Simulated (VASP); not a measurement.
# LiMgBN2 (I-4m2) in VASP: notebook

LiMgBN2 is run at these levels: LDA; tasks: single point.

Program: VASP 6.6.1. These are calculated values, not measurements. Logs are shortened: lines on timing, memory, paths and dates and some standing lists are left out, and cuts for length are marked.

**1. The cell of the first run**

Symmetry: I-4m2, No. 119, tetragonal system. Conventional cell: a = 3.819 Å, b = 3.819 Å, c = 8.887 Å, α = 90.00°, β = 90.00°, γ = 90.00°. Li (site symmetry -4m2) has 4 N at 2.10 Å and 4 Mg at 2.70 Å within 2.8 Å. Within 2.8 Å of Mg (site symmetry -4m2) lie 4 N at 2.10 Å and 4 Li at 2.70 Å. Within 1.8 Å of B (site symmetry -4m2) lie 2 N at 1.34 Å. Within 1.8 Å of N (site symmetry 2mm) lie 1 B at 1.34 Å.

**2. Single point, LDA**

Input file INCAR:

```
  PREC = Accurate
  ENCUT = 520
  EDIFF = 1E-6
  ISMEAR = 0
  SIGMA = 0.05
  LREAL = F
  LASPH = T
  NELM = 60
  ALGO = Normal
  ISIF = 2
  LWAVE = F
  LCHARG = F
  NBANDS = 17
```

Input file KPOINTS:

```
Automatic mesh
0
Gamma
  12 12 12
```

Input file POSCAR:

```
LiMgBN2
1.0
   -1.9096560000      1.9096560000      4.4435220000
    1.9096560000     -1.9096560000      4.4435220000
    1.9096560000      1.9096560000     -4.4435220000
Li Mg B N
1 1 1 2
Direct
    0.2500000000      0.7500000000      0.5000000000
    0.7500000000      0.2500000000      0.5000000000
    0.5000000000      0.5000000000      0.0000000000
    0.6512635000      0.6512635000      0.0000000000
    0.3487365000      0.3487365000      0.0000000000
```

Potentials or basis: VASP PAW LDA potentials, release 64 (Li_sv, Mg, B, N).

The run is started by

```sh
$ cat potpaw_LDA.64/Li_sv/POTCAR potpaw_LDA.64/Mg/POTCAR potpaw_LDA.64/B/POTCAR potpaw_LDA.64/N/POTCAR > POTCAR
$ mpirun -np 1 vasp_std > vasp.out
```

OUTCAR:

```text
PREC = Accurate
   ENCUT = 520
   EDIFF = 1E-6
   ISMEAR = 0
   LREAL = F
   LASPH = T
   NELM = 60
   ISIF = 2

 ion  position               nearest neighbor table
   1  0.250  0.750  0.500-   5 2.10   4 2.10   5 2.10   4 2.10   2 2.70   2 2.70   2 2.70   2 2.70

   2  0.750  0.250  0.500-   5 2.10   4 2.10   5 2.10   4 2.10   1 2.70   1 2.70   1 2.70   1 2.70

   3  0.500  0.500  0.000-   4 1.34   5 1.34
   4  0.651  0.651  0.000-   3 1.34   2 2.10   1 2.10   1 2.10   2 2.10
   5  0.349  0.349  0.000-   3 1.34   2 2.10   1 2.10   1 2.10   2 2.10

  LATTYP: Found a body centered tetragonal cell.
 ALAT       =     3.8193120000
 C/A-ratio  =     2.3268703892

  Lattice vectors:

 A1 = (  -1.9096560000,   1.9096560000,   4.4435220000)
 A2 = (   1.9096560000,  -1.9096560000,   4.4435220000)
 A3 = (   1.9096560000,   1.9096560000,  -4.4435220000)

Analysis of symmetry for initial positions (statically):
=====================================================================
 Subroutine PRICEL returns:
 Original cell was already a primitive cell.

 Routine SETGRP: Setting up the symmetry group for a
 body centered tetragonal supercell.

 Subroutine GETGRP returns: Found  8 space group operations
 (whereof  8 operations were pure point group operations)
 out of a pool of 16 trial point group operations.

The static configuration has the point symmetry D_2d.

Analysis of symmetry for dynamics (positions and initial velocities):
=====================================================================
 Subroutine PRICEL returns:
 Original cell was already a primitive cell.

 Routine SETGRP: Setting up the symmetry group for a
 body centered tetragonal supercell.

 Subroutine GETGRP returns: Found  8 space group operations
 (whereof  8 operations were pure point group operations)
 out of a pool of 16 trial point group operations.

The dynamic configuration has the point symmetry D_2d.

 Subroutine INISYM returns: Found  8 space group operations
 (whereof  8 operations are pure point group operations),
 and found     1 'primitive' translations

----------------------------------------------------------------------------------------

                                     Primitive cell

  volume of cell :      64.8183

  direct lattice vectors                    reciprocal lattice vectors
    -1.909656000  1.909656000  4.443522000     0.000000000  0.261827261  0.112523354
     1.909656000 -1.909656000  4.443522000     0.261827261  0.000000000  0.112523354
     1.909656000  1.909656000 -4.443522000     0.261827261  0.261827261  0.000000000

  length of vectors
     5.199851906  5.199851906  5.199851906     0.284982490  0.284982490  0.370279664

  position of ions in fractional coordinates (direct lattice)
     0.250000000  0.750000000  0.500000000
     0.750000000  0.250000000  0.500000000
     0.500000000  0.500000000  0.000000000
     0.651263500  0.651263500  0.000000000
     0.348736500  0.348736500  0.000000000

  ion indices of the primitive-cell ions
   primitive index   ion index
                 1           1
                 2           2
                 3           3
                 4           4
                 5           5

----------------------------------------------------------------------------------------

 KPOINTS: Automatic mesh

Automatic generation of k-mesh.
 Grid dimensions read from file:
 generate k-points for:   12   12   12

 Generating k-lattice:

  Cartesian coordinates                     Fractional coordinates (reciprocal lattice)
     0.000000000  0.021818938  0.009376946     0.083333333  0.000000000  0.000000000
     0.021818938  0.000000000  0.009376946     0.000000000  0.083333333  0.000000000
     0.021818938  0.021818938  0.000000000     0.000000000  0.000000000  0.083333333

  Length of vectors
     0.023748541  0.023748541  0.030856639

  Shift w.r.t. Gamma in fractional coordinates (k-lattice)
     0.000000000  0.000000000  0.000000000

 Subroutine IBZKPT returns following result:
 ===========================================

 Found    163 irreducible k-points:

 Following reciprocal coordinates:
            Coordinates               Weight
  0.000000  0.000000  0.000000      1.000000
  0.083333  0.000000 -0.000000      8.000000
  0.166667  0.000000 -0.000000      8.000000
  0.250000  0.000000 -0.000000      8.000000
  0.333333  0.000000 -0.000000      8.000000
  0.416667  0.000000  0.000000      8.000000
[... 16 lines left out ...]
  0.500000  0.166667  0.000000     16.000000
 -0.416667  0.166667 -0.000000     16.000000
 [... further k-points ...]
   k-points           NKPTS =    163   k-points in BZ     NKDIM =    163   number of bands    NBANDS=     17
   number of dos      NEDOS =    301   number of ions     NIONS =      5
   total plane-waves  NPLWV =  64000
   dimension x,y,z NGX =    40 NGY =   40 NGZ =   40
   dimension x,y,z NGXF=    80 NGYF=   80 NGZF=   80
   ions per type =               1   1   1   2
   NGX,Y,Z   is equivalent  to a cutoff of  12.79, 12.79, 12.79 a.u.
   NGXF,Y,Z  is equivalent  to a cutoff of  25.58, 25.58, 25.58 a.u.
 SYSTEM =  unknown system
   PREC   = accura    normal or accurate (medium, high low for compatibility)
   ISTART =      0    job   : 0-new  1-cont  2-samecut
   ICHARG =      2    charge: 1-file 2-atom 10-const
   ISPIN  =      1    spin polarized calculation?
   LNONCOLLINEAR =      F non collinear calculations
   LSORBIT =      F    spin-orbit coupling
   LASPH  =      T    aspherical Exc in radial PAW
   ENCUT  =  520.0 eV  38.22 Ry    6.18 a.u.   9.67  9.67  9.67*2*pi/ulx,y,z
   NELM   =     60;   NELMIN=  2; NELMDL= -5     # of ELM steps
   EDIFF  = 0.1E-05   stopping-criterion for ELM
   LREAL  =      F    real-space projection
   EDIFFG = 0.1E-04   stopping-criterion for IOM
   NSW    =      0    number of steps for IOM
   IBRION =     -1    ionic relax: 0-MD 1-quasi-New 2-CG
   NFREE  =      0    steps in history (QN), initial steepest desc. (CG)
   ISIF   =      2    stress and relaxation
   ISYM   =      2    0-nonsym 1-usesym 2-fastsym
   POTIM  = 0.5000    time-step for ionic-motion
   TEBEG  =    0.0;   TEEND  =   0.0 temperature during run
   PSTRESS=    0.0 pullay stress
   NELECT =      18.0000    total number of electrons
   NUPDOWN=      -1.0000    fix difference up-down
   EMIN   =  10.00;   EMAX   =-10.00  energy-range for DOS
   EFERMI =   0.00;   METHOD = LEGACY
   ISMEAR =     0;   SIGMA  =   0.05  broadening in eV -4-tet -1-fermi 0-gaus
   EFERMI_NEDOS =   21; number of points for ismear=-14 and -15
   IALGO  =     38    algorithm
   IMIX   =      4    mixing-type and parameters
     AMIX     =   0.40;   BMIX     =  1.00
     AMIX_MAG =   1.60;   BMIX_MAG =  1.00
  volume/ion in A,a.u.               =      12.96        87.48
  Fermi-wavevector in a.u.,A,eV,Ry     =   1.068070  2.018360 15.521172  1.140774
  Thomas-Fermi vector in A             =   2.203707
   LORBIT       =      0    0 simple, 1 ext, 2 COOP (PROOUT), +10 PAW based schemes
   GGA     = CA    functional components
   LHFCALC =     F    Hartree Fock is set to
   AEXX    =    0.0000 exact exchange contribution
   IVDW    =     0    specifies the selected vdW correction
   LEPSILON=     F    determine dielectric tensor
   LRPA    =     F    only Hartree local field effects (RPA)
 non-spin polarized calculation
 Gauss-broadening in eV      SIGMA  =   0.05
  energy-cutoff  :      520.00
  volume of cell :       64.82
 maximum number of plane-waves:      1770
   NGX = 19   NGY = 19   NGZ = 19

 number of electron      18.0000001 magnetization

 Free energy of the ion-electron system (eV)
  ---------------------------------------------------
  ext. energy  EPLUGINS =         0.00000000
  ---------------------------------------------------
  free energy    TOTEN  =       -34.52796983 eV

  energy without entropy =      -34.52796983  energy(sigma->0) =      -34.52796983

 E-fermi :   0.8962     XC(G=0):  -8.9932

 val. band max:        0.6874308925   @ k =   0.5000   0.5000   0.5000
 cond. band min:       3.0908968363   @ k =   0.0000   0.0000   0.0000
 fundamental gap:      2.4034659438
 Fermi energy:         0.8962153665

 k-point     1 :       0.0000    0.0000    0.0000
  band No.  band energies     occupation
      1     -41.8014      2.00000
      2     -13.4366      2.00000
      3     -12.4153      2.00000
      4      -4.0167      2.00000
      5      -1.7866      2.00000
      6      -1.4394      2.00000
[... 9 lines left out ...]
     16      12.6347      0.00000
     17      12.6347      0.00000

 k-point     2 :       0.0833    0.0000   -0.0000
  band No.  band energies     occupation
      1     -41.8014      2.00000
      2     -13.4183      2.00000
      3     -12.4235      2.00000
      4      -4.0009      2.00000
      5      -1.9036      2.00000
      6      -1.5535      2.00000
[... 9 lines left out ...]
     16      12.5434      0.00000
     17      12.5911      0.00000

 k-point     3 :       0.1667    0.0000   -0.0000
  band No.  band energies     occupation
      1     -41.8012      2.00000
      2     -13.3664      2.00000
      3     -12.4471      2.00000
      4      -3.9606      2.00000
      5      -2.2584      2.00000
      6      -1.7061      2.00000
[... 9 lines left out ...]
     16      12.1249      0.00000
     17      12.3435      0.00000

 k-point     4 :       0.2500    0.0000   -0.0000
  band No.  band energies     occupation
      1     -41.8010      2.00000
      2     -13.2900      2.00000
      3     -12.4838      2.00000
      4      -3.9138      2.00000
      5      -2.6951      2.00000
      6      -1.8148      2.00000
[... 9 lines left out ...]
     16      11.5033      0.00000
     17      12.1816      0.00000
[... 343 lines left out ...]
      1     -41.8003      2.00000
      2     -13.0746      2.00000
      3     -12.5851      2.00000
      4      -3.7459      2.00000
      5      -3.3143      2.00000
      6      -2.1988      2.00000
[... 9 lines left out ...]
     16      10.7945      0.00000
     17      12.6387      0.00000

 k-point    23 :       0.5000    0.1667    0.0000
  band No.  band energies     occupation
      1     -41.8002      2.00000
      2     -13.0742      2.00000
      3     -12.5711      2.00000
      4      -3.8259      2.00000
      5      -3.2283      2.00000
      6      -2.1790      2.00000
[... 9 lines left out ...]
     16      10.7376      0.00000
     17      12.5375      0.00000

 k-point    24 :      -0.4167    0.1667   -0.0000
  band No.  band energies     occupation
      1     -41.8003      2.00000
      2     -13.1204      2.00000
      3     -12.5342      2.00000
      4      -3.8667      2.00000
      5      -3.0456      2.00000
      6      -2.1767      2.00000
[... 9 lines left out ...]
     16      10.8359      0.00000
     17      12.3671      0.00000

 [... further k-points ...]
[... 5 lines left out ...]
  --------------------------------------------------------------------------------------
  -------------------------------------------------------------------------------------
  Total       -2.1127559     -2.1127559     -2.2710228      0.0000000      0.0000000      0.0000000
  in kB      -52.2230570    -52.2230570    -56.1350950      0.0000000      0.0000000      0.0000000
  external PRESSURE =     -53.5270697 kB  Pullay stress =       0.0000000 kB

 VOLUME and BASIS-vectors are now :
 -----------------------------------------------------------------------------
  energy-cutoff  :      520.00
  volume of cell :       64.82
      direct lattice vectors                 reciprocal lattice vectors
    -1.909656000  1.909656000  4.443522000     0.000000000  0.261827261  0.112523354
     1.909656000 -1.909656000  4.443522000     0.261827261  0.000000000  0.112523354
     1.909656000  1.909656000 -4.443522000     0.261827261  0.261827261  0.000000000

 POSITION                                       TOTAL-FORCE (eV/Angst)
 -----------------------------------------------------------------------------------
      1.90966      0.00000      2.22176         0.000000      0.000000     -0.000000
      0.00000      1.90966      2.22176         0.000000      0.000000      0.000000
      0.00000      0.00000      4.44352         0.000000      0.000000     -0.000000
      0.00000      0.00000      5.78781        -0.000000     -0.000000     -0.111729
      0.00000      0.00000      3.09924         0.000000      0.000000      0.111729
 -----------------------------------------------------------------------------------
    total drift:                               -0.000000      0.000000     -0.000000

  FREE ENERGIE OF THE ION-ELECTRON SYSTEM (eV)
  ---------------------------------------------------
  free  energy   TOTEN  =       -34.5279698319 eV

  energy  without entropy=      -34.5279698319  energy(sigma->0) =      -34.52796983
```

It took 5.3 min on 1 thread of Intel Xeon 8481C, shared host; peak memory 0.34 GiB.

Results:

```yaml
Free_energy: -34.5280 eV
Largest_force: 0.112 eV/Å
Band_gap_on_the_k_mesh: 2.40 eV (least direct gap 3.25 eV)
```

Forces on the atoms (eV/Å):
```
Li   0.000  0.000  0.000
Mg   0.000  0.000  0.000
B    0.000  0.000  0.000
N    0.000  0.000 -0.112
N    0.000  0.000  0.112
```

Caveat: the cutoff is under 1.25 times the usual one of these potentials, so pressure, stress and relaxed cells hold a basis-set (Pulay) error. A k mesh can miss the band edges.

**3. Single point, LDA**

Input file INCAR:

```
SYSTEM = LiMgBN2
  PREC = Accurate
  ENCUT = 750
  EDIFF = 1E-6
  ISMEAR = 0
  SIGMA = 0.05
  LREAL = .False.
  LASPH = .True.
  NELM = 120
  ALGO = Normal
  ISIF = 2
  LWAVE = .False.
  LCHARG = .False.
  GGA = CA
  NBANDS = 17
  GGA_COMPAT = .False.
```

Input file KPOINTS:

```
Automatic mesh
0
Gamma
  10 10 10
  0 0 0
```

POSCAR is that of step 2.

Potentials or basis: VASP PAW LDA potentials, release 64 (Li_sv, Mg, B, N).

The run is started by

```sh
$ cat potpaw_LDA.64/Li_sv/POTCAR potpaw_LDA.64/Mg/POTCAR potpaw_LDA.64/B/POTCAR potpaw_LDA.64/N/POTCAR > POTCAR
$ mpirun -np 1 vasp_std > vasp.out
```

Wall time 4.5 min (1 thread of Intel Xeon (Emerald Rapids), shared host); peak memory 0.42 GiB.

It converged, with:

```
Free energy            : -34.5369 eV
Pressure               : -5.4 GPa
Largest force          : 0.113 eV/Å
Band gap on the k mesh : 2.40 eV (least direct gap 3.25 eV)
```

Forces in eV/Å, atoms in the order of the input:
```
Li   0.000  0.000  0.000
Mg   0.000  0.000  0.000
B    0.000  0.000  0.000
N    0.000  0.000 -0.113
N    0.000  0.000  0.113
```

Stress tensor (GPa, compression positive):
```
-5.30  0.00  0.00
 0.00 -5.30  0.00
 0.00  0.00 -5.70
```

Levels at points of the mesh, in eV from the valence-band top:
| k point | band 6 | band 7 | band 8 | band 9 | band 10 | band 11 | band 12 | band 13 |
| --- | --- | --- | --- | --- | --- | --- | --- | --- |
| (0.00, 0.00, 0.00) | -2.13 | -2.13 | -1.39 | -1.39 | 2.40 | 5.79 | 7.74 | 7.74 |
| (0.50, 0.00, 0.00) | -2.60 | -2.38 | -1.12 | -0.64 | 5.14 | 5.51 | 6.97 | 7.54 |
| (0.50, 0.50, 0.00) | -3.29 | -3.00 | -1.94 | -0.46 | 4.83 | 5.53 | 6.58 | 7.55 |
| (0.50, 0.50, 0.50) | -2.93 | -2.93 | 0.00 | 0.00 | 3.25 | 6.17 | 6.43 | 6.43 |

Caveat: the cell stands under tension. A k mesh can miss the band edges.
